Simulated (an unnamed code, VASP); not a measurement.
# SrMg: VASP beside the unnamed code

```
CELL_PARAMETERS angstrom
0.00000 3.49951 3.49951
3.49951 0.00000 3.49951
3.49951 3.49951 0.00000
ATOMIC_POSITIONS crystal
Sr 0.52000 0.50000 0.50000
Mg 0.00000 0.00000 0.00000
```

Alike in both runs: task single point; functional LDA; k mesh 4 × 4 × 4; occupations fermi-dirac, width 0.15 eV; no spin polarisation.

|  | VASP | unnamed code |
| --- | --- | --- |
| version | VASP 6.6.1 | unnamed code |
| potentials or method | VASP PAW LDA potentials, release 64 (Sr_sv, Mg) | plane waves, PAW |
| plane-wave cutoff (eV) | 520 | 420 |
| valence electrons in the cell | 12 | 20 |

|  | VASP | unnamed code | unnamed code less VASP |
| --- | --- | --- | --- |
| gap on the k mesh at the Fermi level (eV) | none | none | - |
| rms of the force components (eV/Å) | 0.098 | 0.096 | -0.0017 |

LDA's correlation is that of Perdew and Zunger in VASP and of Perdew and Wang (1992) in the unnamed code. Atom by atom the forces differ by 0.002 eV/Å (rms over components). A gap of «none» marks a metal or a gap that the smearing closes. VASP's potentials hold 12 valence electrons a cell and the unnamed code's 20, so a difference there can come from the potentials and not from the codes. The unnamed code's warnings: force scf threshold loose.

The k mesh is coarse, so the values compare programs but aren't converged.
